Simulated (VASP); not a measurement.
# MnHg (P4/mmm) in VASP: notebook

Runs on MnHg. Level: PBE. Tasks: single point.

Program: VASP 6.6.1. These are calculated values, not measurements. Logs are shortened: lines on timing, memory, paths and dates and some standing lists are left out, and cuts for length are marked.

## 1. The cell of the first run

It takes space group P4/mmm (No. 123, tetragonal). The conventional cell has a = 2.974 Å, b = 2.974 Å, c = 2.997 Å, α = 90.00°, β = 90.00°, γ = 90.00°. Mn (site symmetry 4/mmm) has 8 Hg at 2.58 Å and 6 Mn at 2.97 to 3.00 Å within 3.4 Å. Within 3.4 Å of Hg (site symmetry 4/mmm) lie 8 Mn at 2.58 Å and 6 Hg at 2.97 to 3.00 Å.

## 2. Single point, PBE, collinear spin, ferromagnetic start (13.25 Å³/atom)

Input file INCAR:

```
ALGO = Normal
EDIFF = 1E-6
ENCUT = 520
GGA = PE
ISIF = 2
ISMEAR = -1
ISPIN = 2
LASPH = T
LCHARG = F
LMAXMIX = 4
LORBIT = 11
LREAL = F
LWAVE = F
MAGMOM = 4 0
NBANDS = 24
NELM = 150
PREC = Accurate
SIGMA = 0.05
```

Input file KPOINTS:

```
k-points
0
Gamma
  12 12 12
```

Input file POSCAR:

```
MnHg
1.0
    2.9740097098      0.0000000000      0.0000000000
    0.0000000000      2.9740097098      0.0000000000
    0.0000000000      0.0000000000      2.9966223140
Mn Hg
1 1
Direct
    0.5000000000      0.5000000000      0.5000000000
    0.0000000000      0.0000000000      0.0000000000
```

Potentials or basis: VASP PAW PBE potentials, release 64 (Mn_pv, Hg).

On the command line:

```sh
cat potpaw_PBE.64/Mn_pv/POTCAR potpaw_PBE.64/Hg/POTCAR > POTCAR
mpirun -np 1 vasp_std > vasp.out
```

OUTCAR:

```text
EDIFF = 1E-6
   ENCUT = 520
   GGA = PE
   ISIF = 2
   ISMEAR = -1
   ISPIN = 2
   LASPH = T
   LORBIT = 11
   LREAL = F
   NELM = 150
   PREC = Accurate

 ion  position               nearest neighbor table
   1  0.500  0.500  0.500-   2 2.58   2 2.58   2 2.58   2 2.58   2 2.58   2 2.58   2 2.58   2 2.58

   2  0.000  0.000  0.000-   1 2.58   1 2.58   1 2.58   1 2.58   1 2.58   1 2.58   1 2.58   1 2.58

  LATTYP: Found a simple tetragonal cell.
 ALAT       =     2.9740097098
 C/A-ratio  =     1.0076034063

  Lattice vectors:

 A1 = (   2.9740097098,   0.0000000000,   0.0000000000)
 A2 = (   0.0000000000,   2.9740097098,   0.0000000000)
 A3 = (   0.0000000000,   0.0000000000,   2.9966223140)

Analysis of symmetry for initial positions (statically):
=====================================================================
 Subroutine PRICEL returns:
 Original cell was already a primitive cell.

 Routine SETGRP: Setting up the symmetry group for a
 simple tetragonal supercell.

 Subroutine GETGRP returns: Found 16 space group operations
 (whereof 16 operations were pure point group operations)
 out of a pool of 16 trial point group operations.

The static configuration has the point symmetry D_4h.

Analysis of symmetry for dynamics (positions and initial velocities):
=====================================================================
 Subroutine PRICEL returns:
 Original cell was already a primitive cell.

 Routine SETGRP: Setting up the symmetry group for a
 simple tetragonal supercell.

 Subroutine GETGRP returns: Found 16 space group operations
 (whereof 16 operations were pure point group operations)
 out of a pool of 16 trial point group operations.

The dynamic configuration has the point symmetry D_4h.

Analysis of structural, dynamic, and magnetic symmetry:
=====================================================================
 Subroutine PRICEL returns:
 Original cell was already a primitive cell.

 Routine SETGRP: Setting up the symmetry group for a
 simple tetragonal supercell.

 Subroutine GETGRP returns: Found 16 space group operations
 (whereof 16 operations were pure point group operations)
 out of a pool of 16 trial point group operations.

The overall configuration has the point symmetry D_4h.

 Subroutine INISYM returns: Found 16 space group operations
[... 114 lines left out ...]
   IALGO  =     38    algorithm
   IMIX   =      4    mixing-type and parameters
     AMIX     =   0.40;   BMIX     =  1.00
     AMIX_MAG =   1.60;   BMIX_MAG =  1.00
  volume/ion in A,a.u.               =      13.25        89.43
  Fermi-wavevector in a.u.,A,eV,Ry     =   1.605521  3.033994 35.071693  2.577697
  Thomas-Fermi vector in A             =   2.701854
   LORBIT       =     11    0 simple, 1 ext, 2 COOP (PROOUT), +10 PAW based schemes
   GGA     = PE    functional components
   LHFCALC =     F    Hartree Fock is set to
   AEXX    =    0.0000 exact exchange contribution
   IVDW    =     0    specifies the selected vdW correction
   LEPSILON=     F    determine dielectric tensor
   LRPA    =     F    only Hartree local field effects (RPA)
 spin polarized calculation
  energy-cutoff  :      520.00
  volume of cell :       26.50
 maximum number of plane-waves:       739
 NGX is ok and might be reduce to    24

 number of electron      24.9999998 magnetization       2.7933923

 Free energy of the ion-electron system (eV)
  ---------------------------------------------------
  ext. energy  EPLUGINS =         0.00000000
  ---------------------------------------------------
  free energy    TOTEN  =        -7.21653620 eV

  energy without entropy =       -7.20422727  energy(sigma->0) =       -7.21038173

 E-fermi :   8.6646     XC(G=0): -13.5164

 val. band max:        8.6561337169   @ k =   0.2500   0.0000   0.3333
 cond. band min:       8.6657522225   @ k =   0.1667   0.1667   0.4167
 fundamental gap:      0.0096185056
 Fermi energy:         8.6646383214

 spin component 1

 k-point     1 :       0.0000    0.0000    0.0000
  band No.  band energies     occupation
      1     -40.4837      1.00000
      2     -40.4710      1.00000
      3     -40.4710      1.00000
      4      -3.1382      1.00000
      5      -1.2894      1.00000
      6      -1.2735      1.00000
[... 637 lines left out ...]
     23      31.6573      0.00000
     24      32.6307      0.00000

 [... further k-points ...]

 spin component 2

 k-point     1 :       0.0000    0.0000    0.0000
  band No.  band energies     occupation
      1     -37.5240      1.00000
      2     -37.5237      1.00000
      3     -37.5237      1.00000
      4      -2.9925      1.00000
      5      -1.2718      1.00000
      6      -1.2517      1.00000
[... 637 lines left out ...]
     23      32.2765      0.00000
     24      32.7715      0.00000

 [... further k-points ...]

------------------------ aborting loop because EDIFF is reached ----------------------------------------

  FORCE on cell =-STRESS in cart. coord.  units (eV):
  Direction    XX          YY          ZZ          XY          YZ          ZX
  --------------------------------------------------------------------------------------
  -------------------------------------------------------------------------------------
  Total        9.0968232      9.0968232      9.1707502      0.0000000      0.0000000      0.0000000
  in kB      549.8998041    549.8998041    554.3686646      0.0000000      0.0000000      0.0000000
  external PRESSURE =     551.3894243 kB  Pullay stress =       0.0000000 kB

 VOLUME and BASIS-vectors are now :
 -----------------------------------------------------------------------------
  energy-cutoff  :      520.00
  volume of cell :       26.50
      direct lattice vectors                 reciprocal lattice vectors
     2.974009710  0.000000000  0.000000000     0.336246380  0.000000000  0.000000000
     0.000000000  2.974009710  0.000000000     0.000000000  0.336246380  0.000000000
     0.000000000  0.000000000  2.996622314     0.000000000  0.000000000  0.333709055

 POSITION                                       TOTAL-FORCE (eV/Angst)
 -----------------------------------------------------------------------------------
      1.48700      1.48700      1.49831         0.000000      0.000000      0.000000
      0.00000      0.00000      0.00000         0.000000      0.000000      0.000000
 -----------------------------------------------------------------------------------
    total drift:                                0.000000      0.000000     -0.000000

  FREE ENERGIE OF THE ION-ELECTRON SYSTEM (eV)
  ---------------------------------------------------
  free  energy   TOTEN  =        -7.2165361993 eV

  energy  without entropy=       -7.2042272665  energy(sigma->0) =       -7.21038173

 total charge

# of ion       s       p       d       tot
------------------------------------------
    1        0.298   6.299   5.247  11.844
    2        0.882   0.792   9.319  10.993
--------------------------------------------------
tot          1.180   7.091  14.566  22.837

 magnetization (x)

# of ion       s       p       d       tot
------------------------------------------
    1        0.007   0.002   2.784   2.793
    2       -0.044  -0.060   0.057  -0.047
--------------------------------------------------
tot         -0.037  -0.058   2.841   2.745
```

OSZICAR:

```text
N       E                     dE             d eps       ncg     rms          rms(c)
DAV:   1     0.235686984675E+03    0.23569E+03   -0.13745E+04 19400   0.127E+03
DAV:   2     0.192981186799E+00   -0.23549E+03   -0.22418E+03 19664   0.358E+02
DAV:   3    -0.750432212387E+01   -0.76973E+01   -0.76651E+01 21936   0.718E+01
DAV:   4    -0.754805415413E+01   -0.43732E-01   -0.43729E-01 21328   0.522E+00
DAV:   5    -0.754848178097E+01   -0.42763E-03   -0.42762E-03 22496   0.485E-01    0.191E+01
DAV:   6    -0.727244290757E+01    0.27604E+00   -0.25600E+00 21536   0.142E+01    0.901E+00
DAV:   7    -0.725930391405E+01    0.13139E-01   -0.11749E+00 21808   0.103E+01    0.874E+00
DAV:   8    -0.721358182346E+01    0.45722E-01   -0.25707E-01 21616   0.405E+00    0.260E+00
DAV:   9    -0.721421905735E+01   -0.63723E-03   -0.12452E-02 21856   0.112E+00    0.910E-01
DAV:  10    -0.721649067141E+01   -0.22716E-02   -0.18670E-03 21624   0.422E-01    0.906E-02
DAV:  11    -0.721652963656E+01   -0.38965E-04   -0.90185E-05 21592   0.773E-02    0.281E-02
DAV:  12    -0.721653558645E+01   -0.59499E-05   -0.82501E-06 21608   0.231E-02    0.143E-02
DAV:  13    -0.721653619932E+01   -0.61287E-06   -0.13765E-06 16328   0.112E-02
   1 F= -.72165362E+01 E0= -.72103817E+01  d E =-.123089E-01  mag=     2.7934
```

stdout:

```text
POSCAR found type information on POSCAR MnHg
 POSCAR found :  2 types and       2 ions
 scaLAPACK will be used
 LDA part: xc-table for (Slater+PW92), standard interpolation
 POSCAR, INCAR and KPOINTS ok, starting setup
 FFT: planning ... GRIDC
 FFT: planning ... GRID_SOFT
 FFT: planning ... GRID
 WAVECAR not read
 entering main loop
```

Wall time 59 s (1 thread of Intel Xeon 6975P-C (Granite Rapids), shared host); peak memory 0.3 GiB.

What came out:

```
Free energy                                           : -7.2165 eV
Pressure                                              : 55.1 GPa
Net moment                                            : 2.79 μB per cell
Site moments                                          : Mn +2.79; Hg -0.05 μB
Valence electrons inside the program's atomic spheres : Mn 11.84; Hg 10.99
```

Caveat: the cell stands under pressure; spin-orbit coupling is left out, which moves the levels of the heavy elements.

## 3. Single point, PBE, collinear spin, ferromagnetic start (14.33 Å³/atom)

This run uses another cell than the first one, of 14.33 Å³/atom.

Input file INCAR:

```
PREC     = Accurate       # precision mode
ENCUT    = 520            # plane-wave cutoff, eV
EDIFF    = 1E-6           # SCF threshold, eV
ISMEAR   = -1             # smearing method
SIGMA    = 0.05           # smearing width, eV
LREAL    = F              # projectors in reciprocal space
LASPH    = T              # aspherical terms in the spheres
NELM     = 150            # most SCF steps
ALGO     = Normal         # electronic algorithm
ISIF     = 2              # what is computed and relaxed
LWAVE    = F              # write WAVECAR
LCHARG   = F              # write CHGCAR
ISPIN    = 2              # spin polarisation
MAGMOM   = 4 0            # initial moments
LORBIT   = 11             # projections on sites
LMAXMIX  = 4              # l up to which the mixer works
GGA      = PE             # functional
NBANDS   = 24             # bands
```

Input file KPOINTS:

```
Automatic mesh
0
Gamma
  12 12 12
```

Input file POSCAR:

```
MnHg
1.0
    3.0523088170      0.0000000000      0.0000000000
    0.0000000000      3.0523088170      0.0000000000
    0.0000000000      0.0000000000      3.0755167612
Mn Hg
1 1
Direct
    0.5000000000      0.5000000000      0.5000000000
    0.0000000000      0.0000000000      0.0000000000
```

Potentials or basis: VASP PAW PBE potentials, release 64 (Mn_pv, Hg).

On the command line:

```sh
cat potpaw_PBE.64/Mn_pv/POTCAR potpaw_PBE.64/Hg/POTCAR > POTCAR
mpirun -np 1 vasp_std > vasp.out
```

Wall time 1.9 min (1 thread of Intel Xeon 8481C, shared host); peak memory 0.31 GiB.

Results (log left out):

```yaml
Free_energy: -7.8074 eV
Pressure: 34.4 GPa
Net_moment: 3.14 μB per cell
Site_moments: Mn +3.13; Hg -0.06 μB
Valence_electrons_inside_the_program's_atomic_spheres: Mn 11.71; Hg 10.86
```

Levels at points of the mesh, in eV from the Fermi level:
Spin up:
| k point | band 11 | band 12 | band 13 | band 14 | band 15 | band 16 | band 17 | band 18 |
| --- | --- | --- | --- | --- | --- | --- | --- | --- |
| (0.00, 0.00, 0.00) | -2.29 | -1.16 | -1.16 | -1.16 | 5.92 | 6.17 | 6.17 | 12.65 |
| (0.50, 0.00, 0.00) | -3.04 | -2.38 | -2.33 | -1.57 | -0.42 | 12.48 | 12.71 | 13.45 |
| (0.50, 0.50, 0.00) | -1.85 | -1.85 | -1.13 | -1.13 | -0.94 | 2.53 | 5.28 | 13.25 |
| (0.00, 0.00, 0.50) | -3.04 | -2.33 | -2.33 | -1.55 | -0.50 | 12.62 | 12.62 | 13.53 |
| (0.50, 0.00, 0.50) | -1.92 | -1.89 | -1.13 | -1.12 | -0.97 | 2.48 | 5.20 | 13.37 |
| (0.50, 0.50, 0.50) | -3.91 | -0.95 | -0.90 | 2.01 | 5.58 | 5.58 | 5.65 | 6.66 |
Spin down:
```
           k point  band 7  band 8  band 9  band 10  band 11  band 12  band 13  band 14  band 15  band 16
(0.00, 0.00, 0.00)   -7.42   -7.42   -7.40     0.08     0.12     1.84     1.84     1.86     6.26     6.51
(0.50, 0.00, 0.00)   -7.96   -7.23   -5.30    -4.78    -0.67     0.27     0.34     1.47     2.36    13.11
(0.50, 0.50, 0.00)   -8.17   -6.51   -3.38    -1.67    -1.67     0.52     1.71     1.71     2.07     4.64
(0.00, 0.00, 0.50)   -7.94   -7.21   -5.34    -4.88    -0.70     0.33     0.33     1.50     2.30    13.23
(0.50, 0.00, 0.50)   -8.12   -6.54   -3.45    -1.74    -1.71     0.46     1.72     1.73     2.05     4.60
(0.50, 0.50, 0.50)   -6.50   -6.47   -2.22    -2.22    -2.22     1.92     2.10     2.12     7.00     7.00
```

Caveat: the cell stands under pressure; spin-orbit coupling is left out, which moves the levels of the heavy elements.

[end of part 1 of 2]
